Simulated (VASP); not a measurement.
Runs of VASP 6.6.1 on PtSe2. The structure is that of space group P-3m1 (No. 164), or close to it. The cells are those of the table. 

```csv
level,cell,smearing,gap on the mesh (eV),largest force (eV/Å)
PBE,"a = 3.721, b = 3.721, c = 30.062 Å, angles 90.0, 90.0, 120.0°, 3 atoms",fermi-dirac 0.02 eV,(b),0.17
PBE,"a = 3.666, b = 3.666, c = 30.062 Å, angles 90.0, 90.0, 120.0°, 3 atoms",fermi-dirac 0.02 eV,1.34,0.20
r2SCAN,"a = 3.666, b = 3.666, c = 30.062 Å, angles 90.0, 90.0, 120.0°, 3 atoms",gaussian 0.01 eV,1.56,0.01
PBE,"a = 3.703, b = 3.703, c = 30.062 Å, angles 90.0, 90.0, 120.0°, 3 atoms",fermi-dirac 0.02 eV,1.38,0.17
r2SCAN,"a = 3.703, b = 3.703, c = 30.062 Å, angles 90.0, 90.0, 120.0°, 3 atoms",gaussian 0.01 eV,1.60,0.01
PBE,"a = 3.610, b = 3.610, c = 30.062 Å, angles 90.0, 90.0, 120.0°, 3 atoms",fermi-dirac 0.02 eV,1.23,0.23
r2SCAN,"a = 3.610, b = 3.610, c = 30.062 Å, angles 90.0, 90.0, 120.0°, 3 atoms",gaussian 0.01 eV,(a),0.01
```

Alike in all rows: task single point; potentials or basis VASP PAW PBE potentials, release 64 (Pt, Se); no spin polarisation; k mesh 12 × 12 × 1; cutoff (eV) 520.

Q: Estimate the missing entries.

A: (a) 1.43; (b) 1.40.

Caveats: spin-orbit coupling is left out, which moves the levels of the heavy elements; the PAW data sets were made with another functional, which shifts forces and pressure a little (some runs).

A k mesh can miss the band edges, and the runs leave out spin-orbit coupling on Pt, Se.

Wall time of the runs with 3 atoms in the input: PBE single point (4 runs), 2.1 to 3.7 min each; r2SCAN single point (3 runs), 9.4 to 12 min each. They ran on one MPI rank of Intel Xeon Platinum 8259CL (Skylake/Cascade Lake). Launch command: `mpirun -np 1 vasp_std > vasp.out`. This isn't a like-for-like benchmark. The hosts were shared, so the times are rough.
